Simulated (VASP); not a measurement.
The system is TlCl.

```
Tl Cl
1.0
     3.83883    0.00000    0.00000
     0.00000    3.83883    0.00000
     0.00000    0.00000    3.83883
Tl Cl
1 1
Direct
  0.00000 0.00000 0.00000
  0.50000 0.50000 0.50000
```

Base run:

| Item | Value |
| --- | --- |
| Program | VASP 6.6.1 |
| Functional | r2SCAN |
| Potentials or basis | VASP PAW PBE potentials, release 64 (Tl_d, Cl) |
| Cutoff | 550 eV |
| k mesh | 4 × 4 × 4 |
| Occupations | gaussian, width 0.01 eV |
| Spin | no spin polarisation |

Its results: band gap on the k mesh 2.51 eV; pressure 0.0 GPa.

The run is repeated on the same cell with these changes: k mesh from 4 × 4 × 4 to 2 × 2 × 2. What comes out?

Band gap on the k mesh 2.42 eV; pressure 2.8 GPa.

Caveats: some runs use coarse meshes; the PAW data sets were made with another functional, which shifts forces and pressure a little; spin-orbit coupling is left out, which moves the levels of the heavy elements.

A k mesh can miss the band edges.

Time and hardware: of two timed runs behind this (r2SCAN single point; inputs of 2 atoms), the shorter needed 22 s of wall time and the longer 37 s, on one MPI rank of Intel Xeon Platinum 8259CL (Skylake/Cascade Lake). The hosts were shared with other jobs, which can slow a run.
